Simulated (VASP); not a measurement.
Here is a VASP 6.6.1 calculation.

File POSCAR:

```
MgO
1.0
    0.0000000000      2.1790000000      2.1790000000
    2.1790000000      0.0000000000      2.1790000000
    2.1790000000      2.1790000000      0.0000000000
Mg O
1 1
Direct
    0.0000000000      0.0000000000      0.0000000000
    0.5000000000      0.5000000000      0.5000000000
```

The input INCAR.step1:

```
SYSTEM = MgO
ALGO = Normal
EDIFF = 1E-5
ENCUT = 660
GGA = PE
GGA_COMPAT = .False.
ISMEAR = -5
LASPH = .True.
LCHARG = .False.
LREAL = .False.
LWAVE = .True.
NBANDS = 11
NELM = 120
PREC = Accurate
SIGMA = 0.1
```

INCAR.step2

```
SYSTEM = MgO
ALGO = Normal
EDIFF = 1E-6
ENCUT = 660
GGA_COMPAT = .False.
ISIF = 2
ISMEAR = -5
ISTART = 1
LASPH = .True.
LCHARG = .False.
LMIXTAU = .True.
LREAL = .False.
LWAVE = .False.
METAGGA = R2SCAN
NBANDS = 11
NELM = 120
PREC = Accurate
SIGMA = 0.1
```

The input KPOINTS:

```
k-points
0
Gamma
  8 8 8
  0 0 0
```

Potentials or basis: VASP PAW PBE potentials, release 64 (Mg, O).

Command:

```bash
$ cat potpaw_PBE.64/Mg/POTCAR potpaw_PBE.64/O/POTCAR > POTCAR
$ cp INCAR.step1 INCAR
$ mpirun -np 1 vasp_std > vasp.out
$ cp INCAR.step2 INCAR
$ mpirun -np 1 vasp_std > vasp.out
```

Problem. Predict the pressure.

Solution. -15.7 GPa.

Problem. Estimate the band gap on the k mesh.

Solution. 4.64 eV.

Caveat: the cell stands under tension; the PAW data sets were made with another functional, which shifts forces and pressure a little. r2SCAN opens gaps a little over a GGA but as a rule still falls short of measured ones.

Time and hardware: the r2SCAN single point behind this (2 atoms in its input) took 74 s of wall time on one MPI rank of Intel Xeon 8481C. The host was shared with other jobs.
